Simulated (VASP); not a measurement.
# Ti (Pm-3m) in VASP: a series of runs

The runs below take Ti through single point, relaxation of cell and atoms, with PBE.

Everything below comes from runs of VASP 6.6.1. Logs are shortened: lines on timing, memory, paths and dates and some standing lists are left out, and cuts for length are marked.

## Step 1: The cell of the first run

It takes space group Pm-3m (No. 221, cubic). Conventional cell: a = 2.662 Å, b = 2.662 Å, c = 2.662 Å, α = 90.00°, β = 90.00°, γ = 90.00°. Within 3.5 Å of Ti (site symmetry m-3m) lie 6 Ti at 2.66 Å.

## Step 2: Single point, PBE (volume scaled by 1.025)

INCAR reads:

```
ALGO = Normal ; EDIFF = 1E-7
ENCUT = 520 ; GGA = PE
ISIF = 2 ; ISMEAR = -1
LASPH = T ; LCHARG = F
LREAL = F ; LWAVE = F
NBANDS = 12 ; NELM = 80
PREC = Accurate ; SIGMA = 0.05
```

KPOINTS reads:

```
k-points
0
Gamma
  15 15 15
```

POSCAR reads:

```
Ti
1.0
    2.6622834320      0.0000000000      0.0000000000
    0.0000000000      2.6622834320      0.0000000000
    0.0000000000      0.0000000000      2.6622834320
Ti
1
Direct
    0.0000000000      0.0000000000      0.0000000000
```

Potentials or basis: VASP PAW PBE potentials, release 64 (Ti_sv).

Run with:

```bash
$ cat potpaw_PBE.64/Ti_sv/POTCAR > POTCAR
$ mpirun -np 1 vasp_std > vasp.out
```

OUTCAR:

```text
EDIFF = 1E-7
   ENCUT = 520
   GGA = PE
   ISIF = 2
   ISMEAR = -1
   LASPH = T
   LREAL = F
   NELM = 80
   PREC = Accurate

 ion  position               nearest neighbor table
   1  0.000  0.000  0.000-

  LATTYP: Found a simple cubic cell.
 ALAT       =     2.6622834320

  Lattice vectors:

 A1 = (   2.6622834320,   0.0000000000,   0.0000000000)
 A2 = (   0.0000000000,   2.6622834320,   0.0000000000)
 A3 = (   0.0000000000,   0.0000000000,   2.6622834320)

Analysis of symmetry for initial positions (statically):
=====================================================================
 Subroutine PRICEL returns:
 Original cell was already a primitive cell.

 Routine SETGRP: Setting up the symmetry group for a
 simple cubic supercell.

 Subroutine GETGRP returns: Found 48 space group operations
 (whereof 48 operations were pure point group operations)
 out of a pool of 48 trial point group operations.

The static configuration has the point symmetry O_h .

Analysis of symmetry for dynamics (positions and initial velocities):
=====================================================================
 Subroutine PRICEL returns:
 Original cell was already a primitive cell.

 Routine SETGRP: Setting up the symmetry group for a
 simple cubic supercell.

 Subroutine GETGRP returns: Found 48 space group operations
 (whereof 48 operations were pure point group operations)
 out of a pool of 48 trial point group operations.

The dynamic configuration has the point symmetry O_h .

 Subroutine INISYM returns: Found 48 space group operations
 (whereof 48 operations are pure point group operations),
 and found     1 'primitive' translations

----------------------------------------------------------------------------------------

                                     Primitive cell

  volume of cell :      18.8696

  direct lattice vectors                    reciprocal lattice vectors
     2.662283432  0.000000000  0.000000000     0.375617407  0.000000000  0.000000000
     0.000000000  2.662283432  0.000000000     0.000000000  0.375617407  0.000000000
     0.000000000  0.000000000  2.662283432     0.000000000  0.000000000  0.375617407

  length of vectors
     2.662283432  2.662283432  2.662283432     0.375617407  0.375617407  0.375617407

  position of ions in fractional coordinates (direct lattice)
     0.000000000  0.000000000  0.000000000

  ion indices of the primitive-cell ions
   primitive index   ion index
                 1           1

----------------------------------------------------------------------------------------

 KPOINTS: k-points

Automatic generation of k-mesh.
 Grid dimensions read from file:
 generate k-points for:   15   15   15

 Generating k-lattice:

  Cartesian coordinates                     Fractional coordinates (reciprocal lattice)
     0.025041160  0.000000000  0.000000000     0.066666667  0.000000000  0.000000000
     0.000000000  0.025041160  0.000000000     0.000000000  0.066666667  0.000000000
     0.000000000  0.000000000  0.025041160     0.000000000  0.000000000  0.066666667

  Length of vectors
     0.025041160  0.025041160  0.025041160

  Shift w.r.t. Gamma in fractional coordinates (k-lattice)
     0.000000000  0.000000000  0.000000000

 Subroutine IBZKPT returns following result:
 ===========================================

 Found    120 irreducible k-points:

 Following reciprocal coordinates:
            Coordinates               Weight
  0.000000  0.000000  0.000000      1.000000
  0.066667  0.000000  0.000000      6.000000
  0.133333  0.000000  0.000000      6.000000
  0.200000  0.000000  0.000000      6.000000
  0.266667  0.000000  0.000000      6.000000
  0.333333  0.000000  0.000000      6.000000
[... 16 lines left out ...]
  0.266667  0.200000  0.000000     24.000000
  0.333333  0.200000  0.000000     24.000000
 [... further k-points ...]
   k-points           NKPTS =    120   k-points in BZ     NKDIM =    120   number of bands    NBANDS=     12
   number of dos      NEDOS =    301   number of ions     NIONS =      1
   total plane-waves  NPLWV =   8000
   dimension x,y,z NGX =    20 NGY =   20 NGZ =   20
   dimension x,y,z NGXF=    40 NGYF=   40 NGZF=   40
   ions per type =               1
   NGX,Y,Z   is equivalent  to a cutoff of  12.49, 12.49, 12.49 a.u.
   NGXF,Y,Z  is equivalent  to a cutoff of  24.98, 24.98, 24.98 a.u.
 SYSTEM =  unknown system
   PREC   = accura    normal or accurate (medium, high low for compatibility)
   ISTART =      0    job   : 0-new  1-cont  2-samecut
   ICHARG =      2    charge: 1-file 2-atom 10-const
   ISPIN  =      1    spin polarized calculation?
   LNONCOLLINEAR =      F non collinear calculations
   LSORBIT =      F    spin-orbit coupling
   LASPH  =      T    aspherical Exc in radial PAW
   ENCUT  =  520.0 eV  38.22 Ry    6.18 a.u.   4.95  4.95  4.95*2*pi/ulx,y,z
   NELM   =     80;   NELMIN=  2; NELMDL= -5     # of ELM steps
   EDIFF  = 0.1E-06   stopping-criterion for ELM
   LREAL  =      F    real-space projection
   EDIFFG = 0.1E-05   stopping-criterion for IOM
   NSW    =      0    number of steps for IOM
   IBRION =     -1    ionic relax: 0-MD 1-quasi-New 2-CG
   NFREE  =      0    steps in history (QN), initial steepest desc. (CG)
   ISIF   =      2    stress and relaxation
   ISYM   =      2    0-nonsym 1-usesym 2-fastsym
   POTIM  = 0.5000    time-step for ionic-motion
   TEBEG  =    0.0;   TEEND  =   0.0 temperature during run
   PSTRESS=    0.0 pullay stress
   NELECT =      12.0000    total number of electrons
   NUPDOWN=      -1.0000    fix difference up-down
   EMIN   =  10.00;   EMAX   =-10.00  energy-range for DOS
   EFERMI =   0.00;   METHOD = LEGACY
   ISMEAR =    -1;   SIGMA  =   0.05  broadening in eV -4-tet -1-fermi 0-gaus
   EFERMI_NEDOS =   21; number of points for ismear=-14 and -15
   IALGO  =     38    algorithm
   IMIX   =      4    mixing-type and parameters
     AMIX     =   0.40;   BMIX     =  1.00
     AMIX_MAG =   1.60;   BMIX_MAG =  1.00
  volume/ion in A,a.u.               =      18.87       127.34
  Fermi-wavevector in a.u.,A,eV,Ry     =   1.407822  2.660397 26.966225  1.981962
  Thomas-Fermi vector in A             =   2.530042
   LORBIT       =      0    0 simple, 1 ext, 2 COOP (PROOUT), +10 PAW based schemes
   GGA     = PE    functional components
   LHFCALC =     F    Hartree Fock is set to
   AEXX    =    0.0000 exact exchange contribution
   IVDW    =     0    specifies the selected vdW correction
   LEPSILON=     F    determine dielectric tensor
   LRPA    =     F    only Hartree local field effects (RPA)
 non-spin polarized calculation
  energy-cutoff  :      520.00
  volume of cell :       18.87
 maximum number of plane-waves:       519
 NGX is ok and might be reduce to    20
   NGX =  9   NGY =  9   NGZ =  9

 number of electron      11.9999995 magnetization

 Free energy of the ion-electron system (eV)
  ---------------------------------------------------
  ext. energy  EPLUGINS =         0.00000000
  ---------------------------------------------------
  free energy    TOTEN  =        -7.00511690 eV

  energy without entropy =       -6.98395093  energy(sigma->0) =       -6.99453391

 E-fermi :   7.2716     XC(G=0): -11.0067

 val. band max:        7.2704548930   @ k =   0.4667   0.4667   0.2667
 cond. band min:       7.2940440232   @ k =   0.4667   0.4667   0.0667
 fundamental gap:      0.0235891302
 Fermi energy:         7.2716417082

 k-point     1 :       0.0000    0.0000    0.0000
  band No.  band energies     occupation
      1     -49.3121      2.00000
      2     -25.1333      2.00000
      3     -25.1333      2.00000
      4     -25.1333      2.00000
      5       1.6335      2.00000
      6       6.0538      2.00000
      7       6.0538      2.00000
      8      11.0825      0.00000
      9      11.0825      0.00000
     10      11.0825      0.00000
     11      22.6971      0.00000
     12      22.6971      0.00000

 k-point     2 :       0.0667    0.0000    0.0000
  band No.  band energies     occupation
      1     -49.3073      2.00000
      2     -25.1692      2.00000
      3     -25.1302      2.00000
      4     -25.1302      2.00000
      5       1.7463      2.00000
      6       6.0812      2.00000
      7       6.1328      2.00000
      8      10.9891      0.00000
      9      10.9891      0.00000
     10      11.0894      0.00000
     11      21.7908      0.00000
     12      22.8784      0.00000

 k-point     3 :       0.1333    0.0000    0.0000
  band No.  band energies     occupation
      1     -49.2936      2.00000
      2     -25.2702      2.00000
      3     -25.1216      2.00000
      4     -25.1216      2.00000
      5       2.0744      2.00000
      6       6.1596      2.00000
      7       6.3565      2.00000
      8      10.7356      0.00000
      9      10.7356      0.00000
     10      11.1089      0.00000
     11      20.0710      0.00000
     12      23.3963      0.00000

 k-point     4 :       0.2000    0.0000    0.0000
  band No.  band energies     occupation
      1     -49.2734      2.00000
      2     -25.4169      2.00000
      3     -25.1089      2.00000
      4     -25.1089      2.00000
      5       2.5895      2.00000
      6       6.2781      2.00000
      7       6.6809      1.99999
      8      10.3870      0.00000
      9      10.3870      0.00000
     10      11.1378      0.00000
     11      18.3131      0.00000
     12      24.1882      0.00000

 k-point     5 :       0.2667    0.0000    0.0000
  band No.  band energies     occupation
      1     -49.2500      2.00000
      2     -25.5826      2.00000
      3     -25.0942      2.00000
      4     -25.0942      2.00000
      5       3.2497      2.00000
      6       6.4189      2.00000
      7       7.0220      1.98653
      8      10.0167      0.00000
      9      10.0167      0.00000
     10      11.1712      0.00000
     11      16.7532      0.00000
     12      25.1839      0.00000

 k-point     6 :       0.3333    0.0000    0.0000
  band No.  band energies     occupation
      1     -49.2276      2.00000
      2     -25.7383      2.00000
      3     -25.0801      2.00000
      4     -25.0801      2.00000
      5       4.0001      2.00000
      6       6.5586      2.00000
      7       7.2540      1.17472
      8       9.6873      0.00000
      9       9.6873      0.00000
     10      11.2034      0.00000
     11      15.5197      0.00000
     12      24.5746      0.00000

 k-point     7 :       0.4000    0.0000    0.0000
  band No.  band energies     occupation
      1     -49.2099      2.00000
      2     -25.8583      2.00000
      3     -25.0691      2.00000
      4     -25.0691      2.00000
      5       4.7570      2.00000
      6       6.6715      1.99999
      7       7.2579      1.13690
      8       9.4440      0.00000
      9       9.4440      0.00000
     10      11.2287      0.00000
     11      14.7043      0.00000
     12      24.0818      0.00000

 k-point     8 :       0.4667    0.0000    0.0000
  band No.  band energies     occupation
      1     -49.2003      2.00000
      2     -25.9233      2.00000
      3     -25.0631      2.00000
      4     -25.0631      2.00000
      5       5.3343      2.00000
      6       6.7347      1.99996
      7       7.0794      1.95811
      8       9.3155      0.00000
      9       9.3155      0.00000
     10      11.2425      0.00000
     11      14.3215      0.00000
     12      23.8172      0.00000
[... 166 lines left out ...]
 k-point    20 :       0.4000    0.1333    0.0000
  band No.  band energies     occupation
      1     -49.1922      2.00000
      2     -25.8397      2.00000
      3     -25.1984      2.00000
      4     -25.0581      2.00000
      5       5.0698      2.00000
      6       6.8118      1.99980
      7       7.2012      1.60685
      8       9.5042      0.00000
      9       9.6890      0.00000
     10      10.9362      0.00000
     11      14.8322      0.00000
     12      22.9509      0.00000

 k-point    21 :       0.4667    0.1333    0.0000
  band No.  band energies     occupation
      1     -49.1825      2.00000
      2     -25.9041      2.00000
      3     -25.1917      2.00000
      4     -25.0521      2.00000
      5       5.7190      2.00000
      6       6.5833      2.00000
      7       7.0852      1.95307
      8       9.3785      0.00000
      9       9.8379      0.00000
     10      10.9538      0.00000
     11      14.3063      0.00000
     12      23.1856      0.00000

 k-point    22 :       0.2000    0.2000    0.0000
  band No.  band energies     occupation
      1     -49.2352      2.00000
      2     -25.3984      2.00000
      3     -25.3747      2.00000
      4     -25.0850      2.00000
      5       3.4576      2.00000
      6       6.6379      1.99999
      7       7.2179      1.49085
      8       9.6405      0.00000
      9      10.3845      0.00000
     10      10.5775      0.00000
     11      18.8299      0.00000
     12      19.8529      0.00000

 k-point    23 :       0.2667    0.2000    0.0000
  band No.  band energies     occupation
      1     -49.2122      2.00000
      2     -25.5497      2.00000
      3     -25.3675      2.00000
      4     -25.0706      2.00000
      5       4.0300      2.00000
      6       6.7465      1.99995
      7       7.5757      0.00456
      8       9.3977      0.00000
      9      10.1051      0.00000
     10      10.5587      0.00000
     11      17.4763      0.00000
     12      20.2039      0.00000

 k-point    24 :       0.3333    0.2000    0.0000
  band No.  band energies     occupation
      1     -49.1901      2.00000
      2     -25.7019      2.00000
      3     -25.3505      2.00000
      4     -25.0568      2.00000
      5       4.6576      2.00000
      6       6.7859      1.99988
      7       7.7233      0.00024
      8       9.5073      0.00000
      9       9.8008      0.00000
     10      10.5992      0.00000
     11      16.0719      0.00000
     12      20.8897      0.00000

 [... further k-points ...]
[... 5 lines left out ...]
  --------------------------------------------------------------------------------------
  -------------------------------------------------------------------------------------
  Total       -0.2231032     -0.2231032     -0.2231032     -0.0000000     -0.0000000     -0.0000000
  in kB      -18.9432114    -18.9432114    -18.9432114     -0.0000000     -0.0000000     -0.0000000
  external PRESSURE =     -18.9432114 kB  Pullay stress =       0.0000000 kB

 VOLUME and BASIS-vectors are now :
 -----------------------------------------------------------------------------
  energy-cutoff  :      520.00
  volume of cell :       18.87
      direct lattice vectors                 reciprocal lattice vectors
     2.662283432  0.000000000  0.000000000     0.375617407  0.000000000  0.000000000
     0.000000000  2.662283432  0.000000000     0.000000000  0.375617407  0.000000000
     0.000000000  0.000000000  2.662283432     0.000000000  0.000000000  0.375617407

 POSITION                                       TOTAL-FORCE (eV/Angst)
 -----------------------------------------------------------------------------------
      0.00000      0.00000      0.00000         0.000000      0.000000      0.000000
 -----------------------------------------------------------------------------------
    total drift:                                0.000000      0.000000      0.000000

  FREE ENERGIE OF THE ION-ELECTRON SYSTEM (eV)
  ---------------------------------------------------
  free  energy   TOTEN  =        -7.0051169037 eV

  energy  without entropy=       -6.9839509259  energy(sigma->0) =       -6.99453391
```

Run time: 7.8 s. Hardware: 1 thread of Intel Xeon 6975P-C (Granite Rapids), shared host; peak memory 0.14 GiB.

Results:

* Free energy: -7.0051 eV
* Pressure: -1.9 GPa
* Band gap on the k mesh: zero (band 6 reaches 7.91 eV, above the bottom of band 7 at 6.05 eV)

Levels at points of the mesh, in eV from the Fermi level:
| k point | band 3 | band 4 | band 5 | band 6 | band 7 | band 8 | band 9 | band 10 |
| --- | --- | --- | --- | --- | --- | --- | --- | --- |
| (0.00, 0.00, 0.00) | -32.40 | -32.40 | -5.64 | -1.22 | -1.22 | 3.81 | 3.81 | 3.81 |

## Step 3: Single point, PBE (volume scaled by 1.05)

INCAR reads:

```
  ALGO = Normal
  EDIFF = 1E-6
  ENCUT = 520
  GGA = PE
  ISIF = 2
  ISMEAR = -1
  LASPH = True
  LCHARG = False
  LREAL = False
  LWAVE = False
  NBANDS = 12
  NELM = 100
  PREC = Accurate
  SIGMA = 0.05
```

KPOINTS is that of step 2.

POSCAR reads:

```
Ti
1.0
    2.6837543869      0.0000000000      0.0000000000
    0.0000000000      2.6837543869      0.0000000000
    0.0000000000      0.0000000000      2.6837543869
Ti
1
Direct
    0.0000000000      0.0000000000      0.0000000000
```

Potentials or basis: VASP PAW PBE potentials, release 64 (Ti_sv).

Run with:

```bash
$ cat potpaw_PBE.64/Ti_sv/POTCAR > POTCAR
$ mpirun -np 1 vasp_std > vasp.out
```

It took 7.5 s on 1 thread of Intel Xeon 6975P-C (Granite Rapids), shared host; peak memory 0.13 GiB.

Results (log left out):

```yaml
Free_energy: -6.9975 eV
Pressure: -3.5 GPa
Band_gap_on_the_k_mesh: zero (band 6 reaches 7.67 eV, above the bottom of band 7 at 5.86 eV)
```

Levels at points of the mesh, in eV from the Fermi level:
```
           k point  band 4  band 5  band 6  band 7  band 8  band 9
(0.00, 0.00, 0.00)  -32.47   -5.58   -1.18   -1.18    3.71    3.71
```

(Continued in part 2 of 2.)
